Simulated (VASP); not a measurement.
Runs of VASP 6.6.1 on Nb. The structure is that of space group Fm-3m (No. 225), or close to it. The cells are those of the table. 

| task | cell | k mesh | gap on the mesh (eV) | pressure (GPa) |
| --- | --- | --- | --- | --- |
| single point | a = 3.224 Å, angles 60.0°, 1 atom | 6 × 6 × 6 | none | -24.6 |
| single point | a = 2.980 Å, angles 60.0°, 1 atom | 8 × 8 × 8 | none | (a) |
| relaxation of cell and atoms | relaxed from a = 3.224 Å, angles 60.0°, 1 atom | 8 × 8 × 8 | none | 0.0 |
| single point | a = 2.982 Å, angles 60.0°, 1 atom | 14 × 14 × 14 | none | -0.3 |

Alike in all rows: level PBE; potentials or basis VASP PAW PBE potentials, release 64 (Nb_sv); no spin polarisation; cutoff (eV) 500; smearing gaussian 0.1 eV.

Question: Estimate the missing entries.

Answer: (a) -0.4.

Caveats: some runs use coarse meshes.

A k mesh can miss the band edges, and the runs leave out spin-orbit coupling on Nb.

A gap of «none» marks levels without a gap at the run's occupations.

Wall times: PBE single point (3 runs), 6 to 13 s each; PBE cell relaxation, 32 s. They ran on one MPI rank of AMD EPYC 9R45 (Zen 5) or Intel Xeon Platinum 8259CL (Skylake/Cascade Lake). The times give a sense of scale, and aren't a controlled comparison. The hosts were shared with other jobs.
